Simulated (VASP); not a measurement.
A run of VASP 6.6.1 is set up as follows.

File INCAR:

```
SYSTEM = GaP
PREC = Accurate ; ENCUT = 520
EDIFF = 1E-6 ; ISMEAR = 0
SIGMA = 0.05 ; LREAL = .False.
LASPH = .True. ; NELM = 80
ALGO = Normal ; ISIF = 2
LWAVE = .False. ; LCHARG = .True.
GGA = PE ; LELF = .True.
LVHAR = .True. ; NBANDS = 26
```

The input KPOINTS:

```
Automatic mesh
0
Gamma
  9 9 9
  0 0 0
```

The input POSCAR:

```
GaP
1.0
    1.9686077406      1.1365762089      6.2651597546
   -1.9686077406      1.1365762089      6.2651597546
    0.0000000000     -2.2731524179      6.2651597546
Ga P
2 2
Direct
    0.4355841032      0.4355841032      0.4355841032
    0.5644158968      0.5644158968      0.5644158968
    0.0575077006      0.0575077006      0.0575077006
    0.9424922994      0.9424922994      0.9424922994
```

Potentials or basis: VASP PAW PBE potentials, release 64 (Ga_d, P).

Launch:

```console
$ cat potpaw_PBE.64/Ga_d/POTCAR potpaw_PBE.64/P/POTCAR > POTCAR
$ mpirun -np 1 vasp_std > vasp.out
```

Question: What does it give for the pressure?

Answer: 0.5 GPa.

Question: Estimate the band gap on the k mesh.

Answer: 0.80 eV (least direct gap 0.84 eV).

Stress tensor (GPa, compression positive):
```
-2.06  0.00  0.00
 0.00 -2.06  0.00
 0.00  0.00  5.64
```

Caveat: the stress differs along the axes, from -2 to 6 GPa. A k mesh can miss the band edges.

Cost: the PBE single point behind this (4 atoms in its input) needed 4.6 min of wall time on one MPI rank of AMD EPYC 9R14 (Zen 4). The host was shared with other jobs, which can slow a run.
